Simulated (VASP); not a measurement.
# VCo (Pm-3m) in VASP: a series of runs

The runs below take VCo through single point, with LDA.

All numbers are computed with VASP 6.6.1; they aren't measurements. Logs are shortened: lines on timing, memory, paths and dates and some standing lists are left out, and cuts for length are marked.

## 1. The cell of the first run

Symmetry: Pm-3m, No. 221, cubic system. Conventional cell: a = 2.890 Å, b = 2.890 Å, c = 2.890 Å, α = 90.00°, β = 90.00°, γ = 90.00°. V (site symmetry m-3m) has 8 Co at 2.50 Å and 6 V at 2.89 Å within 3.3 Å. Within 3.3 Å of Co (site symmetry m-3m) lie 8 V at 2.50 Å and 6 Co at 2.89 Å.

## 2. Single point, LDA, collinear spin, ferromagnetic start

File INCAR:

```
PREC = Accurate ; ENCUT = 600
EDIFF = 1E-6 ; ISMEAR = -1
SIGMA = 0.1 ; LREAL = False
LASPH = True ; NELM = 200
ALGO = Normal ; ISIF = 2
LWAVE = False ; LCHARG = True
ISPIN = 2 ; MAGMOM = 1.5 2.5
LORBIT = 11 ; LMAXMIX = 4
GGA = CA ; LELF = True
LVHAR = True ; NBANDS = 22
GGA_COMPAT = False
```

File KPOINTS:

```
regular mesh
0
Gamma
  11 11 11
```

File POSCAR:

```
VCo
1.0
    2.8904280000      0.0000000000      0.0000000000
    0.0000000000      2.8904280000      0.0000000000
    0.0000000000      0.0000000000      2.8904280000
V Co
1 1
Direct
    0.0000000000      0.0000000000      0.0000000000
    0.5000000000      0.5000000000      0.5000000000
```

Potentials or basis: VASP PAW LDA potentials, release 64 (V_sv, Co).

Run with:

```
$ cat potpaw_LDA.64/V_sv/POTCAR potpaw_LDA.64/Co/POTCAR > POTCAR
$ mpirun -np 1 vasp_std > vasp.out
```

OUTCAR:

```text
PREC = Accurate
   ENCUT = 600
   EDIFF = 1E-6
   ISMEAR = -1
   LREAL = False
   LASPH = True
   NELM = 200
   ISIF = 2
   ISPIN = 2
   LORBIT = 11
   GGA = CA

 ion  position               nearest neighbor table
   1  0.000  0.000  0.000-   2 2.50   2 2.50   2 2.50   2 2.50   2 2.50   2 2.50   2 2.50   2 2.50

   2  0.500  0.500  0.500-   1 2.50   1 2.50   1 2.50   1 2.50   1 2.50   1 2.50   1 2.50   1 2.50

  LATTYP: Found a simple cubic cell.
 ALAT       =     2.8904280000

  Lattice vectors:

 A1 = (   2.8904280000,   0.0000000000,   0.0000000000)
 A2 = (   0.0000000000,   2.8904280000,   0.0000000000)
 A3 = (   0.0000000000,   0.0000000000,   2.8904280000)

Analysis of symmetry for initial positions (statically):
=====================================================================
 Subroutine PRICEL returns:
 Original cell was already a primitive cell.

 Routine SETGRP: Setting up the symmetry group for a
 simple cubic supercell.

 Subroutine GETGRP returns: Found 48 space group operations
 (whereof 48 operations were pure point group operations)
 out of a pool of 48 trial point group operations.

The static configuration has the point symmetry O_h .

Analysis of symmetry for dynamics (positions and initial velocities):
=====================================================================
 Subroutine PRICEL returns:
 Original cell was already a primitive cell.

 Routine SETGRP: Setting up the symmetry group for a
 simple cubic supercell.

 Subroutine GETGRP returns: Found 48 space group operations
 (whereof 48 operations were pure point group operations)
 out of a pool of 48 trial point group operations.

The dynamic configuration has the point symmetry O_h .

Analysis of structural, dynamic, and magnetic symmetry:
=====================================================================
 Subroutine PRICEL returns:
 Original cell was already a primitive cell.

 Routine SETGRP: Setting up the symmetry group for a
 simple cubic supercell.

 Subroutine GETGRP returns: Found 48 space group operations
 (whereof 48 operations were pure point group operations)
 out of a pool of 48 trial point group operations.

The overall configuration has the point symmetry O_h .

 Subroutine INISYM returns: Found 48 space group operations
 (whereof 48 operations are pure point group operations),
 and found     1 'primitive' translations

----------------------------------------------------------------------------------------

                                     Primitive cell

  volume of cell :      24.1483

  direct lattice vectors                    reciprocal lattice vectors
     2.890428000  0.000000000  0.000000000     0.345969524  0.000000000  0.000000000
     0.000000000  2.890428000  0.000000000     0.000000000  0.345969524  0.000000000
     0.000000000  0.000000000  2.890428000     0.000000000  0.000000000  0.345969524

  length of vectors
     2.890428000  2.890428000  2.890428000     0.345969524  0.345969524  0.345969524

  position of ions in fractional coordinates (direct lattice)
     0.000000000  0.000000000  0.000000000
     0.500000000  0.500000000  0.500000000

  ion indices of the primitive-cell ions
   primitive index   ion index
                 1           1
                 2           2

----------------------------------------------------------------------------------------

 KPOINTS: regular mesh

Automatic generation of k-mesh.
 Grid dimensions read from file:
 generate k-points for:   11   11   11

 Generating k-lattice:

  Cartesian coordinates                     Fractional coordinates (reciprocal lattice)
     0.031451775  0.000000000  0.000000000     0.090909091  0.000000000  0.000000000
     0.000000000  0.031451775  0.000000000     0.000000000  0.090909091  0.000000000
     0.000000000  0.000000000  0.031451775     0.000000000  0.000000000  0.090909091

  Length of vectors
     0.031451775  0.031451775  0.031451775

  Shift w.r.t. Gamma in fractional coordinates (k-lattice)
     0.000000000  0.000000000  0.000000000

 Subroutine IBZKPT returns following result:
 ===========================================

 Found     56 irreducible k-points:

 Following reciprocal coordinates:
            Coordinates               Weight
  0.000000  0.000000  0.000000      1.000000
  0.090909  0.000000  0.000000      6.000000
  0.181818  0.000000  0.000000      6.000000
  0.272727  0.000000  0.000000      6.000000
  0.363636  0.000000  0.000000      6.000000
  0.454545  0.000000  0.000000      6.000000
[... 16 lines left out ...]
  0.181818  0.090909  0.090909     24.000000
  0.272727  0.090909  0.090909     24.000000
 [... further k-points ...]
   k-points           NKPTS =     56   k-points in BZ     NKDIM =     56   number of bands    NBANDS=     22
   number of dos      NEDOS =    301   number of ions     NIONS =      2
   total plane-waves  NPLWV =  13824
   dimension x,y,z NGX =    24 NGY =   24 NGZ =   24
   dimension x,y,z NGXF=    48 NGYF=   48 NGZF=   48
   ions per type =               1   1
   NGX,Y,Z   is equivalent  to a cutoff of  13.80, 13.80, 13.80 a.u.
   NGXF,Y,Z  is equivalent  to a cutoff of  27.61, 27.61, 27.61 a.u.
 SYSTEM =  unknown system
   PREC   = accura    normal or accurate (medium, high low for compatibility)
   ISTART =      0    job   : 0-new  1-cont  2-samecut
   ICHARG =      2    charge: 1-file 2-atom 10-const
   ISPIN  =      2    spin polarized calculation?
   LNONCOLLINEAR =      F non collinear calculations
   LSORBIT =      F    spin-orbit coupling
   LASPH  =      T    aspherical Exc in radial PAW
   ENCUT  =  600.0 eV  44.10 Ry    6.64 a.u.   5.77  5.77  5.77*2*pi/ulx,y,z
   NELM   =    200;   NELMIN=  2; NELMDL= -5     # of ELM steps
   EDIFF  = 0.1E-05   stopping-criterion for ELM
   LREAL  =      F    real-space projection
   EDIFFG = 0.1E-04   stopping-criterion for IOM
   NSW    =      0    number of steps for IOM
   IBRION =     -1    ionic relax: 0-MD 1-quasi-New 2-CG
   NFREE  =      0    steps in history (QN), initial steepest desc. (CG)
   ISIF   =      2    stress and relaxation
   ISYM   =      2    0-nonsym 1-usesym 2-fastsym
   POTIM  = 0.5000    time-step for ionic-motion
   TEBEG  =    0.0;   TEEND  =   0.0 temperature during run
   PSTRESS=    0.0 pullay stress
   NELECT =      22.0000    total number of electrons
   NUPDOWN=      -1.0000    fix difference up-down
   EMIN   =  10.00;   EMAX   =-10.00  energy-range for DOS
   EFERMI =   0.00;   METHOD = LEGACY
   ISMEAR =    -1;   SIGMA  =   0.10  broadening in eV -4-tet -1-fermi 0-gaus
   EFERMI_NEDOS =   21; number of points for ismear=-14 and -15
   IALGO  =     38    algorithm
   IMIX   =      4    mixing-type and parameters
     AMIX     =   0.40;   BMIX     =  1.00
     AMIX_MAG =   1.60;   BMIX_MAG =  1.00
  volume/ion in A,a.u.               =      12.07        81.48
  Fermi-wavevector in a.u.,A,eV,Ry     =   1.587036  2.999064 34.268786  2.518685
  Thomas-Fermi vector in A             =   2.686256
   LORBIT       =     11    0 simple, 1 ext, 2 COOP (PROOUT), +10 PAW based schemes
   GGA     = CA    functional components
   LHFCALC =     F    Hartree Fock is set to
   AEXX    =    0.0000 exact exchange contribution
   IVDW    =     0    specifies the selected vdW correction
   LEPSILON=     F    determine dielectric tensor
   LRPA    =     F    only Hartree local field effects (RPA)
 spin polarized calculation
  energy-cutoff  :      600.00
  volume of cell :       24.15
 maximum number of plane-waves:       816
 NGX is ok and might be reduce to    24

 number of electron      22.0000004 magnetization       1.4542016

 Free energy of the ion-electron system (eV)
  ---------------------------------------------------
  ext. energy  EPLUGINS =         0.00000000
  ---------------------------------------------------
  free energy    TOTEN  =       -18.17472252 eV

  energy without entropy =      -18.06058232  energy(sigma->0) =      -18.11765242

 E-fermi :  10.2526     XC(G=0): -13.5062

 val. band max:       10.2481123688   @ k =   0.4545   0.4545   0.0909
 cond. band min:      10.2609354714   @ k =   0.0000   0.0000   0.0000
 fundamental gap:      0.0128231025
 Fermi energy:        10.2525717497

 spin component 1

 k-point     1 :       0.0000    0.0000    0.0000
  band No.  band energies     occupation
      1     -53.6938      1.00000
      2     -27.8246      1.00000
      3     -27.8246      1.00000
      4     -27.8246      1.00000
      5       2.0496      1.00000
      6       5.7114      1.00000
[... 14 lines left out ...]
     21      30.8070      0.00000
     22      32.6140      0.00000

 k-point     2 :       0.0909    0.0000    0.0000
  band No.  band energies     occupation
      1     -53.6917      1.00000
      2     -27.8447      1.00000
      3     -27.8233      1.00000
      4     -27.8233      1.00000
      5       2.2212      1.00000
      6       5.7863      1.00000
[... 14 lines left out ...]
     21      31.3399      0.00000
     22      32.0211      0.00000

 k-point     3 :       0.1818    0.0000    0.0000
  band No.  band energies     occupation
      1     -53.6859      1.00000
      2     -27.8982      1.00000
      3     -27.8195      1.00000
      4     -27.8195      1.00000
      5       2.7213      1.00000
      6       6.0018      1.00000
[... 14 lines left out ...]
     21      30.9151      0.00000
     22      32.4823      0.00000
[... 476 lines left out ...]
 k-point    23 :       0.1818    0.0909    0.0909
  band No.  band energies     occupation
      1     -53.6818      1.00000
      2     -27.8947      1.00000
      3     -27.8384      1.00000
      4     -27.8364      1.00000
      5       3.0376      1.00000
      6       6.1344      1.00000
[... 14 lines left out ...]
     21      30.0782      0.00000
     22      30.9366      0.00000

 k-point    24 :       0.2727    0.0909    0.0909
  band No.  band energies     occupation
      1     -53.6744      1.00000
      2     -27.9633      1.00000
      3     -27.8326      1.00000
      4     -27.8315      1.00000
      5       3.7825      1.00000
      6       6.4007      1.00000
[... 14 lines left out ...]
     21      28.9974      0.00000
     22      29.6284      0.00000

 [... further k-points ...]

 spin component 2

 k-point     1 :       0.0000    0.0000    0.0000
  band No.  band energies     occupation
      1     -53.2172      1.00000
      2     -27.3596      1.00000
      3     -27.3596      1.00000
      4     -27.3596      1.00000
      5       2.2340      1.00000
      6       6.3491      1.00000
[... 14 lines left out ...]
     21      31.1516      0.00000
     22      32.7424      0.00000

 k-point     2 :       0.0909    0.0000    0.0000
  band No.  band energies     occupation
      1     -53.2150      1.00000
      2     -27.3800      1.00000
      3     -27.3581      1.00000
      4     -27.3581      1.00000
      5       2.4060      1.00000
      6       6.4289      1.00000
[... 14 lines left out ...]
     21      31.6812      0.00000
     22      32.1712      0.00000

 k-point     3 :       0.1818    0.0000    0.0000
  band No.  band energies     occupation
      1     -53.2092      1.00000
      2     -27.4346      1.00000
      3     -27.3544      1.00000
      4     -27.3544      1.00000
      5       2.9078      1.00000
      6       6.6329      1.00000
[... 14 lines left out ...]
     21      31.1019      0.00000
     22      32.6555      0.00000
[... 476 lines left out ...]
 k-point    23 :       0.1818    0.0909    0.0909
  band No.  band energies     occupation
      1     -53.2050      1.00000
      2     -27.4310      1.00000
      3     -27.3736      1.00000
      4     -27.3716      1.00000
      5       3.2256      1.00000
      6       6.7965      1.00000
[... 14 lines left out ...]
     21      30.2987      0.00000
     22      31.1430      0.00000

 k-point    24 :       0.2727    0.0909    0.0909
  band No.  band energies     occupation
      1     -53.1975      1.00000
      2     -27.5009      1.00000
      3     -27.3677      1.00000
      4     -27.3665      1.00000
      5       3.9777      1.00000
      6       7.0115      1.00000
[... 14 lines left out ...]
     21      29.2883      0.00000
     22      29.8660      0.00000

 [... further k-points ...]

------------------------ aborting loop because EDIFF is reached ----------------------------------------

  FORCE on cell =-STRESS in cart. coord.  units (eV):
  Direction    XX          YY          ZZ          XY          YZ          ZX
  --------------------------------------------------------------------------------------
  -------------------------------------------------------------------------------------
  Total       -2.2999722     -2.2999722     -2.2999722      0.0000000     -0.0000000      0.0000000
  in kB     -152.5972498   -152.5972498   -152.5972498      0.0000000     -0.0000000      0.0000000
  external PRESSURE =    -152.5972498 kB  Pullay stress =       0.0000000 kB

 VOLUME and BASIS-vectors are now :
 -----------------------------------------------------------------------------
  energy-cutoff  :      600.00
  volume of cell :       24.15
      direct lattice vectors                 reciprocal lattice vectors
     2.890428000  0.000000000  0.000000000     0.345969524  0.000000000  0.000000000
     0.000000000  2.890428000  0.000000000     0.000000000  0.345969524  0.000000000
     0.000000000  0.000000000  2.890428000     0.000000000  0.000000000  0.345969524

 POSITION                                       TOTAL-FORCE (eV/Angst)
 -----------------------------------------------------------------------------------
      0.00000      0.00000      0.00000         0.000000      0.000000      0.000000
      1.44521      1.44521      1.44521         0.000000      0.000000      0.000000
 -----------------------------------------------------------------------------------
    total drift:                                0.000000      0.000000     -0.000000

  FREE ENERGIE OF THE ION-ELECTRON SYSTEM (eV)
  ---------------------------------------------------
  free  energy   TOTEN  =       -18.1747225162 eV

  energy  without entropy=      -18.0605823180  energy(sigma->0) =      -18.11765242

 total charge

# of ion       s       p       d       tot
------------------------------------------
    1        2.324   6.242   3.014  11.580
    2        0.534   0.514   7.329   8.378
--------------------------------------------------
tot          2.859   6.756  10.343  19.957

 magnetization (x)

# of ion       s       p       d       tot
------------------------------------------
    1        0.000  -0.002   0.504   0.502
    2        0.017   0.015   0.882   0.914
--------------------------------------------------
tot          0.017   0.013   1.386   1.416
```

It took 44 s on 1 thread of Intel Xeon (Emerald Rapids), shared host; peak memory 0.17 GiB.

What came out:

```
Free energy                                           : -18.1747 eV
Pressure                                              : -15.3 GPa
Net moment                                            : 1.45 μB per cell
Site moments                                          : V +0.50; Co +0.91 μB
Valence electrons inside the program's atomic spheres : V 11.58; Co 8.38
```

Levels at points of the mesh, in eV from the Fermi level:
Spin up:
| k point | band 10 | band 11 | band 12 | band 13 | band 14 | band 15 |
| --- | --- | --- | --- | --- | --- | --- |
| (0.00, 0.00, 0.00) | -2.02 | 0.01 | 0.01 | 1.79 | 1.79 | 1.79 |
Spin down:
```tsv
k point	band 7	band 8	band 9	band 10	band 11	band 12	band 13	band 14
(0.00, 0.00, 0.00)	-3.90	-1.41	-1.41	-1.41	0.76	0.76	2.28	2.28
```

Caveat: the cell stands under tension.

[end of part 1 of 2]
